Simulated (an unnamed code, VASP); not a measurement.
**AsP: VASP beside the unnamed code**

INCAR

```
SYSTEM = AsP
  PREC = Accurate
  ENCUT = 400
  EDIFF = 1E-6
  ISMEAR = 0
  SIGMA = 0.02
  LREAL = .False.
  LASPH = .True.
  NELM = 120
  ALGO = Normal
  ISIF = 2
  LWAVE = .False.
  LCHARG = .False.
  LDIPOL = .True.
  IDIPOL = 3
  DIPOL = 0.5 0.5 0.500
  GGA = PE
  IVDW = 12
  NBANDS = 12
  GGA_COMPAT = .False.
  NELMDL = -8
```

The input KPOINTS:

```
Automatic mesh
0
Gamma
  9 9 1
  0 0 0
```

The input POSCAR:

```
AsP
1.0
    3.2570000000      0.0000000000      0.0000000000
   -1.6285000000      2.8206447401      0.0000000000
    0.0000000000      0.0000000000     28.0000000000
P As
1 1
Direct
    0.3333333333      0.6666666667      0.5101250000
    0.6666666667      0.3333333333      0.4898750000
```

Input for the unnamed code:

```yaml
crystal:
  lattice:
    - [3.257, 0.0, 0.0]
    - [-1.6285, 2.8206447401, 0.0]
    - [0.0, 0.0, 28.0]
  atoms:
    - { symbol: P, position: [0.3333333333, 0.6666666667, 0.510125] }
    - { symbol: As, position: [0.6666666667, 0.3333333333, 0.489875] }
  periodic: [true, true, false]
basis:
  ecutwfc: 420
kpoints:
  mp_grid: { grid: [9, 9, 1] }
hamiltonian:
  xc: pbe
  dispersion: d3bj
scf:
  occupations: { method: gaussian, width: 0.02 }
output:
  forces: true
  stress: true
  eigenvalues: true
```

Alike in both runs: task single point; functional PBE; dispersion D3(BJ); k mesh 9 × 9 × 1; occupations gaussian, width 0.02 eV; no spin polarisation.

|  | VASP | unnamed code |
| --- | --- | --- |
| version | VASP 6.6.1 | unnamed code |
| potentials or method | VASP PAW PBE potentials, release 64 (P, As), cutoff 400 eV | scalar-relativistic, plane waves, PAW |
| valence electrons in the cell | 10 | 20 |

VASP gave:

| Quantity | Value |
| --- | --- |
| gap on the k mesh at the Fermi level (eV) | none |
| rms of the force components (eV/Å) | 4.474 |

Problem. Which values does the unnamed code return?

Solution. gap on the k mesh at the Fermi level (eV): none; rms of the force components (eV/Å): 4.410.

Atom by atom the forces differ by 0.065 eV/Å (rms over components). A gap of «none» marks a metal or a gap that the smearing closes. VASP's potentials hold 10 valence electrons a cell and the unnamed code's 20, so a difference there can come from the potentials and not from the codes.

Run times:

|  | VASP | unnamed code |
| --- | --- | --- |
| wall time | not given | 3.8 s |
| run on | 1 core | 1 thread |
| processor | Intel Xeon 8259CL | Intel Xeon Platinum 8559C (Emerald Rapids) |
| launch command | `mpirun -np 1 vasp_std > vasp.out` | `dft run input.yaml --threads 1 --pin off --max-ram 3072MiB --backend cpu --events-out ev --progress --plain --runs-dir out` |

Each run was timed once on a shared host, so it is rough. A run may also have computed things that aren't shown. The unnamed code was a development build.
